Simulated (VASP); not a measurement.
Wanted: the native input for a VASP 6.6.1 run.

| Property | Result |
| --- | --- |
| Task | relaxation of cell and atoms |
| Functional | PBE |
| Potentials or basis | VASP PAW PBE potentials, release 64 (Te) |
| Cutoff | 500 eV |
| k mesh | 6 × 6 × 6 |
| Occupations | fermi-dirac, width 0.02 eV |
| Spin | no spin polarisation |
| Target pressure | 10 GPa |
| Dipole correction | no |
| Further INCAR settings | ALGO = Normal; EDIFF = 1e-07; IBRION = 2; EDIFFG = -0.02; NSW = 50; ISIF = 3 |

The structure of Te lies in POSCAR:

```
Te
1.0
    0.0000000000      3.2350000000      3.2350000000
    3.2350000000      0.0000000000      3.2350000000
    3.2350000000      3.2350000000      0.0000000000
Te
2
Direct
    0.0000000000      0.0000000000      0.0000000000
    0.2500000000      0.2500000000      0.2500000000
```

This isn't the form of Te at room conditions, which is trigonal, of chains.

These files were run (other wordings do the same):

INCAR

```
  PREC = Accurate
  ENCUT = 500
  EDIFF = 1E-7
  ISMEAR = -1
  SIGMA = 0.02
  LREAL = False
  LASPH = True
  NELM = 120
  ALGO = Normal
  ISIF = 3
  LWAVE = False
  LCHARG = False
  GGA = PE
  IBRION = 2
  NSW = 50
  EDIFFG = -0.02
  PSTRESS = 100.0
  GGA_COMPAT = False
  NELMIN = 4
```

KPOINTS

```
regular mesh
0
Gamma
  6 6 6
```

Potentials or basis: VASP PAW PBE potentials, release 64 (Te).

Command:

```console
$ cat potpaw_PBE.64/Te/POTCAR > POTCAR
$ mpirun -np 1 vasp_std > vasp.out
```

Results of the run:

```yaml
Relaxed_volume: 36.74 Å³/atom
Relaxed_cell: a = 4.701 Å, b = 4.701 Å, c = 4.701 Å, α = 60.00°, β = 60.00°, γ = 60.00°
Space_group_after_relaxing_to_0.1_Å: Fd-3m (No. 227)
Energy_change_on_relaxing_the_run_minimises_the_enthalpy: -231.0 meV/atom
Ionic_steps: 3
Pressure_after_relaxing: 9.9 GPa
Band_gap_on_the_k_mesh: zero (bands 6 and 7 overlap by 1.20 eV)
```

Caveat: the cell is relaxed towards a set pressure, so the run minimises the enthalpy, not the energy; spin-orbit coupling is left out, which moves the levels of the heavy elements.

Run time: 45 s on 1 thread of Intel(R) Xeon(R) Processor (Emerald Rapids), on a shared host, peak memory 0.21 GiB.
